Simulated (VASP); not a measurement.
# NbC (Fm-3m) in VASP: notebook

Runs on NbC. Level: PBE. Tasks: single point.

Everything below comes from runs of VASP 6.6.1. Logs are shortened: lines on timing, memory, paths and dates and some standing lists are left out, and cuts for length are marked.

**1. The cell of the first run**

It takes space group Fm-3m (No. 225, cubic). Conventional cell: a = 4.469 Å, b = 4.469 Å, c = 4.469 Å, α = 90.00°, β = 90.00°, γ = 90.00°. Within 3.0 Å of Nb (site symmetry m-3m) lie 6 C at 2.23 Å. Within 3.0 Å of C (site symmetry m-3m) lie 6 Nb at 2.23 Å.

**2. Single point, PBE**

File INCAR:

```
PREC = Accurate
ENCUT = 600
EDIFF = 1E-6
ISMEAR = 0
SIGMA = 0.018000000000000002
LREAL = False
LASPH = True
NELM = 120
ALGO = Normal
ISIF = 2
LWAVE = False
LCHARG = False
GGA = PE
NBANDS = 16
GGA_COMPAT = False
```

File KPOINTS:

```
regular mesh
0
Gamma
  10 10 10
```

File POSCAR:

```
NbC
1.0
    0.0000000000      2.2345500000      2.2345500000
    2.2345500000      0.0000000000      2.2345500000
    2.2345500000      2.2345500000      0.0000000000
Nb C
1 1
Direct
    0.0000000000      0.0000000000      0.0000000000
    0.5000000000      0.5000000000      0.5000000000
```

Potentials or basis: VASP PAW PBE potentials, release 64 (Nb_sv, C).

Run with:

```bash
> cat potpaw_PBE.64/Nb_sv/POTCAR potpaw_PBE.64/C/POTCAR > POTCAR
> mpirun -np 1 vasp_std > vasp.out
```

OUTCAR:

```text
PREC = Accurate
   ENCUT = 600
   EDIFF = 1E-6
   ISMEAR = 0
   LREAL = False
   LASPH = True
   NELM = 120
   ISIF = 2
   GGA = PE

 ion  position               nearest neighbor table
   1  0.000  0.000  0.000-   2 2.23   2 2.23   2 2.23   2 2.23   2 2.23   2 2.23
   2  0.500  0.500  0.500-   1 2.23   1 2.23   1 2.23   1 2.23   1 2.23   1 2.23

  LATTYP: Found a face centered cubic cell.
 ALAT       =     4.4691000000

  Lattice vectors:

 A1 = (   0.0000000000,   2.2345500000,   2.2345500000)
 A2 = (   2.2345500000,   0.0000000000,   2.2345500000)
 A3 = (   2.2345500000,   2.2345500000,   0.0000000000)

Analysis of symmetry for initial positions (statically):
=====================================================================
 Subroutine PRICEL returns:
 Original cell was already a primitive cell.

 Routine SETGRP: Setting up the symmetry group for a
 face centered cubic supercell.

 Subroutine GETGRP returns: Found 48 space group operations
 (whereof 48 operations were pure point group operations)
 out of a pool of 48 trial point group operations.

The static configuration has the point symmetry O_h .

Analysis of symmetry for dynamics (positions and initial velocities):
=====================================================================
 Subroutine PRICEL returns:
 Original cell was already a primitive cell.

 Routine SETGRP: Setting up the symmetry group for a
 face centered cubic supercell.

 Subroutine GETGRP returns: Found 48 space group operations
 (whereof 48 operations were pure point group operations)
 out of a pool of 48 trial point group operations.

The dynamic configuration has the point symmetry O_h .

 Subroutine INISYM returns: Found 48 space group operations
 (whereof 48 operations are pure point group operations),
 and found     1 'primitive' translations

----------------------------------------------------------------------------------------

                                     Primitive cell

  volume of cell :      22.3152

  direct lattice vectors                    reciprocal lattice vectors
     0.000000000  2.234550000  2.234550000    -0.223758699  0.223758699  0.223758699
     2.234550000  0.000000000  2.234550000     0.223758699 -0.223758699  0.223758699
     2.234550000  2.234550000  0.000000000     0.223758699  0.223758699 -0.223758699

  length of vectors
     3.160130916  3.160130916  3.160130916     0.387561435  0.387561435  0.387561435

  position of ions in fractional coordinates (direct lattice)
     0.000000000  0.000000000  0.000000000
     0.500000000  0.500000000  0.500000000
[... 78 lines left out ...]
   LREAL  =      F    real-space projection
   EDIFFG = 0.1E-04   stopping-criterion for IOM
   NSW    =      0    number of steps for IOM
   IBRION =     -1    ionic relax: 0-MD 1-quasi-New 2-CG
   NFREE  =      0    steps in history (QN), initial steepest desc. (CG)
   ISIF   =      2    stress and relaxation
   ISYM   =      2    0-nonsym 1-usesym 2-fastsym
   POTIM  = 0.5000    time-step for ionic-motion
   TEBEG  =    0.0;   TEEND  =   0.0 temperature during run
   PSTRESS=    0.0 pullay stress
   NELECT =      17.0000    total number of electrons
   NUPDOWN=      -1.0000    fix difference up-down
   EMIN   =  10.00;   EMAX   =-10.00  energy-range for DOS
   EFERMI =   0.00;   METHOD = LEGACY
   ISMEAR =     0;   SIGMA  =   0.02  broadening in eV -4-tet -1-fermi 0-gaus
   EFERMI_NEDOS =   21; number of points for ismear=-14 and -15
   IALGO  =     38    algorithm
   IMIX   =      4    mixing-type and parameters
     AMIX     =   0.40;   BMIX     =  1.00
     AMIX_MAG =   1.60;   BMIX_MAG =  1.00
  volume/ion in A,a.u.               =      11.16        75.30
  Fermi-wavevector in a.u.,A,eV,Ry     =   1.495172  2.825465 30.416346  2.235538
  Thomas-Fermi vector in A             =   2.607351
   LORBIT       =      0    0 simple, 1 ext, 2 COOP (PROOUT), +10 PAW based schemes
   GGA     = PE    functional components
   LHFCALC =     F    Hartree Fock is set to
   AEXX    =    0.0000 exact exchange contribution
   IVDW    =     0    specifies the selected vdW correction
   LEPSILON=     F    determine dielectric tensor
   LRPA    =     F    only Hartree local field effects (RPA)
 non-spin polarized calculation
 Gauss-broadening in eV      SIGMA  =   0.02
  energy-cutoff  :      600.00
  volume of cell :       22.32
 maximum number of plane-waves:       757
 NGX is ok and might be reduce to    28
   NGX = 13   NGY = 13   NGZ = 13

 number of electron      17.0000001 magnetization

 Free energy of the ion-electron system (eV)
  ---------------------------------------------------
  ext. energy  EPLUGINS =         0.00000000
  ---------------------------------------------------
  free energy    TOTEN  =       -20.55485814 eV

  energy without entropy =      -20.55460660  energy(sigma->0) =      -20.55473237

 E-fermi :  12.4222     XC(G=0): -13.0888

 val. band max:       12.4075813985   @ k =  -0.4000   0.4000   0.1000
 cond. band min:      12.6835603346   @ k =  -0.2000   0.2000   0.0000
 fundamental gap:      0.2759789362
 Fermi energy:        12.4222229891

 k-point     1 :       0.0000    0.0000    0.0000
  band No.  band energies     occupation
      1     -43.1833      2.00000
      2     -18.8888      2.00000
      3     -18.8888      2.00000
      4     -18.8888      2.00000
      5      -0.8689      2.00000
      6      11.2725      2.00000
[... 433 lines left out ...]
      3     -19.1331      2.00000
      4     -19.1073      2.00000
      5       0.8614      2.00000
      6       7.3785      2.00000
[... 8 lines left out ...]
     15      25.2620      0.00000
     16      27.9814      0.00000

 [... further k-points ...]

------------------------ aborting loop because EDIFF is reached ----------------------------------------

  FORCE on cell =-STRESS in cart. coord.  units (eV):
  Direction    XX          YY          ZZ          XY          YZ          ZX
  --------------------------------------------------------------------------------------
  -------------------------------------------------------------------------------------
  Total        0.3497646      0.3497646      0.3497646      0.0000000     -0.0000000      0.0000000
  in kB       25.1122855     25.1122855     25.1122855      0.0000000     -0.0000000      0.0000000
  external PRESSURE =      25.1122855 kB  Pullay stress =       0.0000000 kB

 VOLUME and BASIS-vectors are now :
 -----------------------------------------------------------------------------
  energy-cutoff  :      600.00
  volume of cell :       22.32
      direct lattice vectors                 reciprocal lattice vectors
     0.000000000  2.234550000  2.234550000    -0.223758699  0.223758699  0.223758699
     2.234550000  0.000000000  2.234550000     0.223758699 -0.223758699  0.223758699
     2.234550000  2.234550000  0.000000000     0.223758699  0.223758699 -0.223758699

 POSITION                                       TOTAL-FORCE (eV/Angst)
 -----------------------------------------------------------------------------------
      0.00000      0.00000      0.00000         0.000000     -0.000000      0.000000
      2.23455      2.23455      2.23455        -0.000000      0.000000     -0.000000
 -----------------------------------------------------------------------------------
    total drift:                               -0.000000      0.000000      0.000000

  FREE ENERGIE OF THE ION-ELECTRON SYSTEM (eV)
  ---------------------------------------------------
  free  energy   TOTEN  =       -20.5548581351 eV

  energy  without entropy=      -20.5546066042  energy(sigma->0) =      -20.55473237
```

It took 21 s on 1 thread of Intel Xeon Platinum 8259CL at 2.50GHz (Skylake/Cascade Lake), shared host; peak memory 0.17 GiB.

Results:

```yaml
Free_energy: -20.5549 eV
Pressure: 2.5 GPa
Band_gap_on_the_k_mesh: zero (an odd number of electrons rules out a gap without spin polarisation)
```

Caveat: an odd number of electrons without spin polarisation forces a metal; a magnetic or distorted state may lie lower.

**3. Single point, PBE**

File INCAR:

```
SYSTEM = NbC
PREC = Accurate ; ENCUT = 600
EDIFF = 1E-6 ; ISMEAR = 0
SIGMA = 0.023 ; LREAL = .FALSE.
LASPH = .TRUE. ; NELM = 120
ALGO = Normal ; ISIF = 2
LWAVE = .FALSE. ; LCHARG = .FALSE.
GGA = PE ; NBANDS = 16
GGA_COMPAT = .FALSE.
```

File KPOINTS:

```
Automatic mesh
0
G
  10 10 10
  0 0 0
```

POSCAR is that of step 2.

Potentials or basis: VASP PAW PBE potentials, release 64 (Nb_sv, C).

Run with:

```bash
> cat potpaw_PBE.64/Nb_sv/POTCAR potpaw_PBE.64/C/POTCAR > POTCAR
> mpirun -np 1 vasp_std > vasp.out
```

Run time: 20 s. Hardware: 1 thread of Intel Xeon Platinum 8259CL at 2.50GHz (Skylake/Cascade Lake), shared host; peak memory 0.17 GiB.

It converged, with:

- Free energy: -20.5549 eV
- Pressure: 2.5 GPa
- Band gap on the k mesh: zero (an odd number of electrons rules out a gap without spin polarisation)

Levels at points of the mesh, in eV from the Fermi level:
```csv
k point,band 6,band 7,band 8,band 9,band 10,band 11,band 12,band 13
"(0.00, 0.00, 0.00)",-1.15,-1.15,-1.15,-0.06,-0.06,-0.06,0.51,0.51
"(0.50, 0.00, 0.00)",-7.40,-4.96,-4.96,2.29,2.29,3.72,5.94,9.08
"(0.50, 0.50, 0.00)",-4.02,-3.70,-1.15,-1.15,2.14,3.39,3.39,6.63
```

Caveat: an odd number of electrons without spin polarisation forces a metal; a magnetic or distorted state may lie lower.

The gap in the log of VASP goes by the Fermi energy; the results here count the filled bands.